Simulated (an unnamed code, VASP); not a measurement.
Two plane-wave programs on ZrN

```
Zr N
1.0
     0.00000    2.30000    2.30000
     2.30000    0.00000    2.30000
     2.30000    2.30000    0.00000
Zr N
1 1
Direct
  0.50000 0.50000 0.50000
  0.00000 0.00000 0.00000
```

Alike in both runs: task single point; functional r2SCAN; k mesh 11 × 11 × 11; no spin polarisation.

|  | VASP | unnamed code |
| --- | --- | --- |
| version | VASP 6.6.1 | unnamed code |
| potentials or method | VASP PAW PBE potentials, release 64 (Zr_sv, N), cutoff 660 eV | plane waves, PAW |
| occupations | methfessel-paxton of order 1, width 0.05 eV | cold, width 0.05 eV |
| valence electrons in the cell | 17 | 17 |

|  | VASP | unnamed code | unnamed code less VASP |
| --- | --- | --- | --- |
| pressure (GPa) | -2.0 | -2.3 | -0.31 |

VASP's potentials were made for PBE, not for r2SCAN. The unnamed code's warnings: stress scf threshold loose.
